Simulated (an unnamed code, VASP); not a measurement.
One calculation of Li16H, two programs

```
Li H
1.0
     6.98000    0.00000    0.00000
     0.00000    6.98000    0.00000
     0.00000    0.00000    6.98000
Li H
16 1
Direct
  0.99707 0.99999 0.02878
  0.52062 0.99999 0.98478
  0.00885 0.49998 0.01018
  0.99774 0.99998 0.47109
  0.25384 0.22485 0.25092
  0.48362 0.49999 0.98987
  0.52048 0.99999 0.51466
  0.72831 0.26576 0.25041
  0.00912 0.49998 0.48988
  0.25382 0.77516 0.25093
  0.23964 0.23930 0.75119
  0.48399 0.49999 0.51103
  0.72831 0.73425 0.25041
  0.76752 0.25743 0.75036
  0.23963 0.76070 0.75119
  0.76751 0.74255 0.75036
  0.12867 0.00002 0.24889
```

Alike in both runs: functional PBE; k mesh 4 × 4 × 4; occupations fermi-dirac, width 0.05 eV; no spin polarisation.

The unnamed code relaxed the structure, and its values are those at the end. VASP's run is a single point on that final structure, the one shown.

```csv
,VASP,unnamed code
version,VASP 6.6.1,unnamed code
potentials or method,"VASP PAW PBE potentials, release 64 (Li_sv, H)","scalar-relativistic, plane waves, PAW"
plane-wave cutoff (eV),520,420
valence electrons in the cell,49,49
```

```tsv
	VASP	unnamed code	unnamed code less VASP
rms of the force components (eV/Å)	0.008	0.008	-0.0003
```

Noted on VASP's run: the cutoff is under 1.25 times that of the potentials, so the pressure is a little rough.

Time and hardware:

|  | unnamed code | VASP |
| --- | --- | --- |
| wall time | 54 s | not given |
| run on | 2 threads | 1 core |
| processor | Intel Xeon Platinum 8559C (Emerald Rapids) | Intel Xeon 8259CL |
| launch command | `dft run input.yaml --threads 2 --pin off --max-ram 5120MiB --backend cpu --events-out ev --progress --plain --runs-dir out` | `mpirun -np 1 vasp_std > vasp.out` |

Each run was timed once on a host shared with other jobs, which can slow it. The unnamed code's time covers its whole relaxation, of 7 steps. The unnamed code was a development build.
